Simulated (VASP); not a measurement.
# NaI (Fm-3m) in VASP: a series of runs

Runs on NaI. Level: PBEsol. Tasks: elastic constants.

All numbers are computed with VASP 6.6.1; they aren't measurements. Logs are shortened: lines on timing, memory, paths and dates and some standing lists are left out, and cuts for length are marked.

### Step 1. The cell of the first run

Symmetry: Fm-3m, No. 225, cubic system. Conventional cell: a = 5.667 Å, b = 5.667 Å, c = 5.667 Å, α = 90.00°, β = 90.00°, γ = 90.00°. Within 3.7 Å of Na (site symmetry m-3m) lie 6 I at 2.83 Å. I (site symmetry m-3m) has 6 Na at 2.83 Å within 3.7 Å.

### Step 2. Elastic constants, PBEsol

File INCAR:

```
SYSTEM = NaI
ALGO = Normal
EDIFF = 1E-8
ENCUT = 600
GGA = PS
IBRION = 6
ISIF = 3
ISMEAR = 0
LASPH = .TRUE.
LCHARG = .FALSE.
LREAL = .FALSE.
LWAVE = .FALSE.
NELM = 100
NFREE = 2
NSW = 1
POTIM = 0.015
PREC = Accurate
SIGMA = 0.01
```

File KPOINTS:

```
k-points
0
G
  8 8 8
  0 0 0
```

File POSCAR:

```
NaI
1.0
    0.0000000000      2.8333628620      2.8333628620
    2.8333628620      0.0000000000      2.8333628620
    2.8333628620      2.8333628620      0.0000000000
Na I
1 1
Direct
    0.0000000000      0.0000000000      0.0000000000
    0.5000000000      0.5000000000      0.5000000000
```

Potentials or basis: VASP PAW PBE potentials, release 64 (Na_pv, I).

Command:

```bash
$ cat potpaw_PBE.64/Na_pv/POTCAR potpaw_PBE.64/I/POTCAR > POTCAR
$ mpirun -np 1 vasp_std > vasp.out
```

OUTCAR:

```text
SYSTEM = NaI
   EDIFF = 1E-8
   ENCUT = 600
   GGA = PS
   IBRION = 6
   ISIF = 3
   ISMEAR = 0
   LASPH = .TRUE.
   LREAL = .FALSE.
   NELM = 100
   NFREE = 2
   NSW = 1
   POTIM = 0.015
   PREC = Accurate

 ion  position               nearest neighbor table
   1  0.000  0.000  0.000-   2 2.83   2 2.83   2 2.83   2 2.83   2 2.83   2 2.83
   2  0.500  0.500  0.500-   1 2.83   1 2.83   1 2.83   1 2.83   1 2.83   1 2.83

  LATTYP: Found a face centered cubic cell.
 ALAT       =     5.6667257240

  Lattice vectors:

 A1 = (   0.0000000000,   2.8333628620,   2.8333628620)
 A2 = (   2.8333628620,   0.0000000000,   2.8333628620)
 A3 = (   2.8333628620,   2.8333628620,   0.0000000000)

Analysis of symmetry for initial positions (statically):
=====================================================================
 Subroutine PRICEL returns:
 Original cell was already a primitive cell.

 Routine SETGRP: Setting up the symmetry group for a
 face centered cubic supercell.

 Subroutine GETGRP returns: Found 48 space group operations
 (whereof 48 operations were pure point group operations)
 out of a pool of 48 trial point group operations.

The static configuration has the point symmetry O_h .

Analysis of symmetry for dynamics (positions and initial velocities):
=====================================================================
 Subroutine PRICEL returns:
 Original cell was already a primitive cell.

 Routine SETGRP: Setting up the symmetry group for a
 face centered cubic supercell.

 Subroutine GETGRP returns: Found 48 space group operations
 (whereof 48 operations were pure point group operations)
 out of a pool of 48 trial point group operations.

The dynamic configuration has the point symmetry O_h .

 Subroutine INISYM returns: Found 48 space group operations
 (whereof 48 operations are pure point group operations),
 and found     1 'primitive' translations

----------------------------------------------------------------------------------------

                                     Primitive cell

  volume of cell :      45.4922

  direct lattice vectors                    reciprocal lattice vectors
     0.000000000  2.833362862  2.833362862    -0.176468749  0.176468749  0.176468749
     2.833362862  0.000000000  2.833362862     0.176468749 -0.176468749  0.176468749
     2.833362862  2.833362862  0.000000000     0.176468749  0.176468749 -0.176468749

  length of vectors
     4.006980187  4.006980187  4.006980187     0.305652839  0.305652839  0.305652839

  position of ions in fractional coordinates (direct lattice)
     0.000000000  0.000000000  0.000000000
     0.500000000  0.500000000  0.500000000

  ion indices of the primitive-cell ions
   primitive index   ion index
                 1           1
                 2           2

----------------------------------------------------------------------------------------

 KPOINTS: k-points

Automatic generation of k-mesh.
 Grid dimensions read from file:
 generate k-points for:    8    8    8

 Generating k-lattice:

[... 108 lines left out ...]
  free energy    TOTEN  =        -4.99407722 eV

  energy without entropy =       -4.99407722  energy(sigma->0) =       -4.99407722

------------------------ aborting loop because EDIFF is reached ----------------------------------------

  FORCE on cell =-STRESS in cart. coord.  units (eV):
  Direction    XX          YY          ZZ          XY          YZ          ZX
  --------------------------------------------------------------------------------------
  -------------------------------------------------------------------------------------
  Total        4.3067921      4.3067921      4.3067921     -0.0000000     -0.0000000      0.0000000
  in kB      151.6798549    151.6798549    151.6798549     -0.0000000     -0.0000000      0.0000000
  external PRESSURE =     151.6798549 kB  Pullay stress =       0.0000000 kB
[... 89 lines left out ...]
  FREE ENERGIE OF THE ION-ELECTRON SYSTEM (eV)
  ---------------------------------------------------
  free  energy   TOTEN  =        -4.9236588772 eV

  energy  without entropy=       -4.9236588772  energy(sigma->0) =       -4.92365888

[... ionic steps 4 to 14 ...]

--------------------------------------- Ionic step       15  -------------------------------------------

 number of electron      14.0000001 magnetization

------------------------ aborting loop because EDIFF is reached ----------------------------------------
[... 67 lines left out ...]
--------------------------------------- Ionic step       17  -------------------------------------------

 number of electron      14.0000002 magnetization

 Free energy of the ion-electron system (eV)
  ---------------------------------------------------
  ext. energy  EPLUGINS =         0.00000000
  ---------------------------------------------------
  free energy    TOTEN  =        -4.99357481 eV

  energy without entropy =       -4.99357481  energy(sigma->0) =       -4.99357481

 E-fermi :   4.4073     XC(G=0):  -9.5752

 val. band max:        4.3363877723   @ k =   0.0000   0.0000   0.0000
 cond. band min:       8.6191899125   @ k =   0.0000   0.5000   0.5000
 fundamental gap:      4.2828021402
 Fermi energy:         4.4073046199

 k-point     1 :       0.0000    0.0000    0.0000
  band No.  band energies     occupation
      1     -17.9635      2.00000
      2     -17.9634      2.00000
      3     -17.9634      2.00000
      4      -8.2872      2.00000
      5       4.3364      2.00000
      6       4.3364      2.00000
      7       4.3364      2.00000
      8       9.3501      0.00000
      9      11.9086      0.00000
     10      11.9086      0.00000
     11      11.9086      0.00000
[... 309 lines left out ...]
 k-point    24 :      -0.3750    0.2500    0.1250
  band No.  band energies     occupation
      1     -17.9965      2.00000
      2     -17.9736      2.00000
      3     -17.9678      2.00000
      4      -7.1997      2.00000
      5       0.6689      2.00000
      6       2.4090      2.00000
      7       3.2578      2.00000
      8      10.6751      0.00000
      9      10.8730      0.00000
     10      13.3082      0.00000
     11      13.9442      0.00000

 [... further k-points ...]

------------------------ aborting loop because EDIFF is reached ----------------------------------------

  FORCE on cell =-STRESS in cart. coord.  units (eV):
  Direction    XX          YY          ZZ          XY          YZ          ZX
  --------------------------------------------------------------------------------------
  -------------------------------------------------------------------------------------
  Total        4.3121182      4.3062239      4.3062239      0.0000000      0.0000000      0.0000000
  in kB      151.8674326    151.6598445    151.6598445      0.0000000      0.0000000      0.0000000
  external PRESSURE =     151.7290405 kB  Pullay stress =       0.0000000 kB
[... 17 lines left out ...]
  FREE ENERGIE OF THE ION-ELECTRON SYSTEM (eV)
  ---------------------------------------------------
  free  energy   TOTEN  =        -4.9935748059 eV

  energy  without entropy=       -4.9935748059  energy(sigma->0) =       -4.99357481

 INTERNAL STRAIN TENSORS FROM STRAINED CELLS
 ============================================

 INTERNAL STRAIN TENSOR FOR ION    1 for displacements in x,y,z  (eV/Angst):
          X           Y           Z          XY          YZ          ZX
  --------------------------------------------------------------------------------
  x     0.00000     0.00000    -0.00000     0.00000     0.00000     0.00000
  y    -0.00000     0.00000     0.00000    -0.00000    -0.00000    -0.00000
  z    -0.00000     0.00000    -0.00000     0.00000     0.00000     0.00000

 INTERNAL STRAIN TENSORS FROM DISPLACED ATOMS
 ============================================

 INTERNAL STRAIN TENSOR FOR ION    1 for displacements in x,y,z  (eV/Angst):
          X           Y           Z          XY          YZ          ZX
  --------------------------------------------------------------------------------
  x     0.00000     0.00000     0.00000     0.00000     0.00000     0.00000
  y     0.00000     0.00000     0.00000     0.00000     0.00000     0.00000
  z     0.00000     0.00000     0.00000     0.00000     0.00000     0.00000

 INTERNAL STRAIN TENSOR FOR ION    2 for displacements in x,y,z  (eV/Angst):
          X           Y           Z          XY          YZ          ZX
  --------------------------------------------------------------------------------
  x     0.00000     0.00000     0.00000     0.00000     0.00000     0.00000
  y     0.00000     0.00000     0.00000     0.00000     0.00000     0.00000
  z     0.00000     0.00000     0.00000     0.00000     0.00000     0.00000

 Eigenvectors and eigenvalues of the dynamical matrix
 ----------------------------------------------------

   1 f  =    7.495027 THz    47.092643 2PiTHz  250.007186 cm-1    30.996927 meV
             X         Y         Z           dx          dy          dz
      0.000000  0.000000  0.000000    -0.920259    0.000000    0.000000
      2.833363  2.833363  2.833363     0.391309    0.000000    0.000000
[... 21 lines left out ...]
   6 f/i=    0.002625 THz     0.016490 2PiTHz    0.087545 cm-1     0.010854 meV
             X         Y         Z           dx          dy          dz
      0.000000  0.000000  0.000000     0.000000   -0.301619   -0.249296
      2.833363  2.833363  2.833363     0.000000   -0.709331   -0.586282

--------------------------------------------------------------------------------------------------------

 ELASTIC MODULI CONTR FROM IONIC RELAXATION (kBar)
 Direction    XX          YY          ZZ          XY          YZ          ZX
 --------------------------------------------------------------------------------
 XX           0.0000      0.0000      0.0000      0.0000      0.0000      0.0000
 YY           0.0000      0.0000      0.0000      0.0000      0.0000      0.0000
 ZZ           0.0000      0.0000      0.0000      0.0000      0.0000      0.0000
 XY           0.0000      0.0000      0.0000      0.0000      0.0000      0.0000
 YZ           0.0000      0.0000      0.0000      0.0000      0.0000      0.0000
 ZX           0.0000      0.0000      0.0000      0.0000      0.0000      0.0000
 --------------------------------------------------------------------------------

 TOTAL ELASTIC MODULI (kBar)
 Direction    XX          YY          ZZ          XY          YZ          ZX
 --------------------------------------------------------------------------------
 XX        1589.3096    137.3325    137.3325      0.0000     -0.0000      0.0000
 YY         137.3325   1589.3096    137.3325      0.0000     -0.0000     -0.0000
 ZZ         137.3325    137.3325   1589.3096     -0.0000      0.0000     -0.0000
 XY           0.0000      0.0000     -0.0000     90.8625      0.0000      0.0000
 YZ          -0.0000     -0.0000      0.0000      0.0000     90.8625      0.0000
 ZX           0.0000     -0.0000     -0.0000      0.0000      0.0000     90.8625
 --------------------------------------------------------------------------------
```

Run time: 15 min. Hardware: 1 thread of Oxide Virtual Turin-like, shared host; peak memory 0.29 GiB.

Results:

```yaml
Elastic_constants_C11_C12_C44: 174, 29, 9 GPa
Voigt_bulk_modulus: 77 GPa
Highest_phonon_frequency_at_Γ_LO-TO_splitting_left_out: 250 cm⁻¹
```

Phonon frequencies in cm⁻¹ (negative: imaginary):
```csv
q point,frequencies
"(0.000, 0.000, 0.000)",0 0 0 250 250 250
```

Elastic tensor in Voigt notation (GPa, in the Cartesian axes of the cell as first typed):
```
174  29  29   0   0   0
 29 174  29   0   0   0
 29  29 174   0   0   0
  0   0   0   9   0   0
  0   0   0   0   9   0
  0   0   0   0   0   9
```

Clamped-ion elastic tensor (GPa):
```
174  29  29   0   0   0
 29 174  29   0   0   0
 29  29 174   0   0   0
  0   0   0   9   0   0
  0   0   0   0   9   0
  0   0   0   0   0   9
```

Pressure term: the cell is under a pressure of 15.2 GPa, the mean of the first three numbers on OUTCAR's first "in kB" line. By convention, VASP's IBRION = 6 tables give the curvature of the energy in logarithmic strain, while the moduli and stability follow from the slopes of stress against strain. In a stressed cell the two differ by the pressure in the nine constants of the upper-left block (C11, C12, …, C33). So 15.2 GPa was added to those nine, and the others, such as C44, are unchanged. That makes C11 174 GPa in place of 159, and the Voigt bulk modulus 77 GPa in place of 62. The table in the OUTCAR excerpt is as VASP printed it.

Caveat: the cell is under stress, which shifts elastic constants; the PAW data sets were made with another functional, which shifts forces and pressure a little; spin-orbit coupling is left out, which moves the levels of the heavy elements.

[end of part 1 of 2]
